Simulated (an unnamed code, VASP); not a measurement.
One calculation of AlAs, two programs

INCAR

```
SYSTEM = AlAs
PREC     = Accurate       ! precision mode
ENCUT    = 500            ! plane-wave cutoff, eV
EDIFF    = 1E-7           ! SCF threshold, eV
ISMEAR   = 0              ! smearing method
SIGMA    = 0.01           ! smearing width, eV
LREAL    = .FALSE.        ! projectors in reciprocal space
LASPH    = .TRUE.         ! aspherical terms in the spheres
NELM     = 120            ! most SCF steps
ALGO     = Normal         ! electronic algorithm
ISIF     = 3              ! what is computed and relaxed
LWAVE    = .FALSE.        ! write WAVECAR
LCHARG   = .FALSE.        ! write CHGCAR
GGA      = PE             ! functional
IBRION   = 2              ! ionic algorithm
NSW      = 80             ! ionic steps
EDIFFG   = -0.001         ! ionic threshold
GGA_COMPAT= .FALSE.      
NELMIN   = 4
```

Contents of KPOINTS:

```
regular mesh
0
G
  8 8 8
  0 0 0
```

File POSCAR:

```
AlAs
1.0
    0.0000000000      2.8638066098      2.8638066098
    2.8638066098      0.0000000000      2.8638066098
    2.8638066098      2.8638066098      0.0000000000
Al As
1 1
Direct
    0.0000000000      0.0000000000      0.0000000000
    0.2500000000      0.2500000000      0.2500000000
```

Input for the unnamed code:

```yaml
crystal:
  lattice:
    - [0.0, 2.8638066104, 2.8638066104]
    - [2.8638066104, 0.0, 2.8638066104]
    - [2.8638066104, 2.8638066104, 0.0]
  atoms:
    - { symbol: Al, position: [0.0, 0.0, 0.0] }
    - { symbol: As, position: [0.25, 0.25, 0.25] }
basis:
  ecutwfc: 420
kpoints:
  mp_grid: { grid: [8, 8, 8] }
hamiltonian:
  xc: pbe
scf:
  occupations: { method: fixed }
output:
  forces: true
  stress: true
  eigenvalues: true
relax:
  adjacent_minimum: "off"
  f_tol: 0.001
  max_steps: 60
  cell: { stress_tol: 0.01 }
```

Alike in both runs: task relaxation of cell and atoms; functional PBE; k mesh 8 × 8 × 8; no spin polarisation.

|  | VASP | unnamed code |
| --- | --- | --- |
| version | VASP 6.6.1 | unnamed code |
| potentials or method | VASP PAW PBE potentials, release 64 (Al, As) | scalar-relativistic, plane waves, PAW |
| plane-wave cutoff (eV) | 500 | 420 |
| occupations | gaussian, width 0.01 eV | fixed |
| valence electrons in the cell | 8 | 18 |

|  | VASP | unnamed code | unnamed code less VASP |
| --- | --- | --- | --- |
| gap on the k mesh at the Fermi level, each at its own relaxed structure (eV) | 1.50 | 1.50 | +0.005 |
| relaxed volume (Å³/atom) | 23.55 | 23.50 | -0.053 |
| relaxed length of the cell vector where the two differ most in proportion (Å) | 4.054 | 4.051 | -0.0030 |

VASP's potentials hold 8 valence electrons a cell and the unnamed code's 18, so a difference there can come from the potentials and not from the codes.

Time and hardware:

|  | unnamed code | VASP |
| --- | --- | --- |
| wall time | 5.2 s | not given |
| run on | 1 thread | 1 core |
| processor | Arm Neoverse V2 | Intel Xeon 8259CL |
| launch command | `dft run input.yaml --threads 1 --pin off --max-ram 2560MiB --backend cpu --events-out ev --progress --plain --runs-dir out` | `mpirun -np 1 vasp_std > vasp.out` |

Each time is that of a single run on a host shared with other jobs, which can slow it. The unnamed code's time covers its whole relaxation, of 3 steps. The unnamed code was a development build. These times show the scale of the cost.
